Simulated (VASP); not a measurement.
Sn: single point with PBEsol

Crystal: Sn.

```
Sn
1.0
     3.18763    0.00000    0.00000
    -1.59382    2.76057    0.00000
     0.00000    0.00000   10.53907
Sn
4
Direct
  0.00000 0.00000 0.00000
  0.00000 0.00000 0.50000
  0.33333 0.66667 0.25000
  0.66667 0.33333 0.75000
```

This isn't the form of Sn at room conditions, which is tetragonal (white tin).

| Quantity | Value |
| --- | --- |
| Program | VASP 6.6.1 |
| Task | single point |
| Functional | PBEsol |
| Potentials or basis | VASP PAW PBE potentials, release 64 (Sn_d) |
| Cutoff | 520 eV |
| k mesh | 12 × 12 × 4 |
| Occupations | fermi-dirac, width 0.1 eV |
| Spin | no spin polarisation |
| Dipole correction | no |
| Further INCAR settings | ALGO = Normal; EDIFF = 1e-06; NBANDS = 36 |

```
Pressure               : 9.6 GPa
Band gap on the k mesh : zero (bands 28 and 29 overlap by 9.99 eV)
```

Stress tensor (GPa, compression positive):
```
9.85 0.00 0.00
0.00 9.85 0.00
0.00 0.00 9.19
```

Levels at points of the mesh, in eV from the Fermi level:
```tsv
k point	band 26	band 27	band 28	band 29	band 30	band 31
(0.00, 0.00, 0.00)	1.01	1.01	6.89	6.89	7.77	7.77
(0.50, 0.00, 0.00)	-4.93	-2.08	-1.86	-0.57	0.42	2.37
(0.00, 0.00, 0.50)	-2.93	5.47	5.47	7.16	7.16	7.16
(0.50, 0.00, 0.50)	-3.88	-3.44	-3.44	1.51	1.51	2.78
```

Wall time 53 s on 1 thread of Intel(R) Xeon(R) 6975P-C (Granite Rapids), on a shared host, peak memory 0.28 GiB.

Caveat: the cell stands under pressure; the PAW data sets were made with another functional, which shifts forces and pressure a little; spin-orbit coupling is left out, which moves the levels of the heavy elements.
